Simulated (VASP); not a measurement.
**Si2Sn3: single point with PBE**

The system is Si2Sn3.

```
Si Sn
1.0
     5.22322    0.00000    0.00000
    -2.61161    4.52344    0.00000
     0.00000    0.00000    5.40766
Si Sn
2 3
Direct
  0.33333 0.66667 0.00000
  0.66667 0.33333 0.00000
  0.00000 0.00000 0.00000
  0.33333 0.66667 0.50000
  0.66667 0.33333 0.50000
```

The cell was generated, and may not be a known phase.

```yaml
Program: VASP 6.6.1
Task: single point
Functional: PBE
Potentials_or_basis: VASP PAW PBE potentials, release 64 (Si, Sn_d)
Cutoff: 500 eV
k_mesh: 3 × 3 × 4
Occupations: gaussian, width 0.2 eV
Spin: no spin polarisation
Dipole_correction: no
Further_INCAR_settings: ALGO = Normal; EDIFF = 1e-06; NBANDS = 33
```

The pressure is -0.1 GPa and the band gap on the k mesh is zero (bands 25 and 26 overlap by 2.80 eV).

Levels at points of the mesh, in eV from the Fermi level:
```tsv
k point	band 22	band 23	band 24	band 25	band 26	band 27	band 28	band 29
(0.00, 0.00, 0.00)	-2.74	-1.97	-1.97	-0.99	-0.64	0.82	0.82	2.33
(0.00, 0.00, 0.50)	-1.81	-1.67	-1.67	-1.15	-1.15	0.49	1.46	1.81
```

It took 47 s on 1 thread of Intel(R) Xeon(R) Processor (Emerald Rapids) (shared host), peak memory 0.25 GiB.

Caveat: the k points lie up to 0.46 Å⁻¹ apart, too coarse for converged energies and pressures of a metal; spin-orbit coupling is left out, which moves the levels of the heavy elements.
